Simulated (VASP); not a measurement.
Input of a VASP 6.6.1 run:

The input INCAR:

```
PREC = Accurate
ENCUT = 600
EDIFF = 1E-6
ISMEAR = -1
SIGMA = 0.1
LREAL = F
LASPH = T
NELM = 80
ALGO = Normal
ISIF = 3
LWAVE = F
LCHARG = F
GGA = PS
IBRION = 2
NSW = 80
EDIFFG = -0.01
```

KPOINTS

```
Automatic mesh
0
Gamma
  5 5 5
```

File POSCAR:

```
W
1.0
    5.0830000000      0.0000000000      0.0000000000
    0.0000000000      5.0830000000      0.0000000000
    0.0000000000      0.0000000000      5.0830000000
W
8
Direct
    0.0000000000      0.0000000000      0.0000000000
    0.5000000000      0.5000000000      0.5000000000
    0.0000000000      0.5000000000      0.2500000000
    0.0000000000      0.5000000000      0.7500000000
    0.2500000000      0.0000000000      0.5000000000
    0.7500000000      0.0000000000      0.5000000000
    0.5000000000      0.7500000000      0.0000000000
    0.5000000000      0.2500000000      0.0000000000
```

Potentials or basis: VASP PAW PBE potentials, release 64 (W_sv).

Run with:

```bash
$ cat potpaw_PBE.64/W_sv/POTCAR > POTCAR
$ mpirun -np 1 vasp_std > vasp.out
```

**Question.** Predict the space group after relaxing (to 0.1 Å).

**Answer.** Pm-3n (No. 223).

**Question.** Estimate the relaxed volume.

**Answer.** 15.97 Å³/atom.

The path:
| step | energy change (eV) | largest force (eV/Å) | pressure (GPa) | volume (Å³) |
| --- | --- | --- | --- | --- |
| 1 | 0.0000 | 0.0000 | -8.42 | 131.33 |
| 2 | 1.2633 | 0.0000 | 39.27 | 115.60 |
| 3 | -0.0975 | 0.0000 | -0.39 | 127.86 |
| 4 | -0.0977 | 0.0000 | -0.06 | 127.73 |

Caveat: the PAW data sets were made with another functional, which shifts forces and pressure a little.

Time and hardware: a run of the PBEsol cell relaxation behind this (8 atoms in its input) needed 4.4 min on one MPI rank of Intel Xeon Platinum 8488C (Sapphire Rapids). The host was shared, so the time is rough.
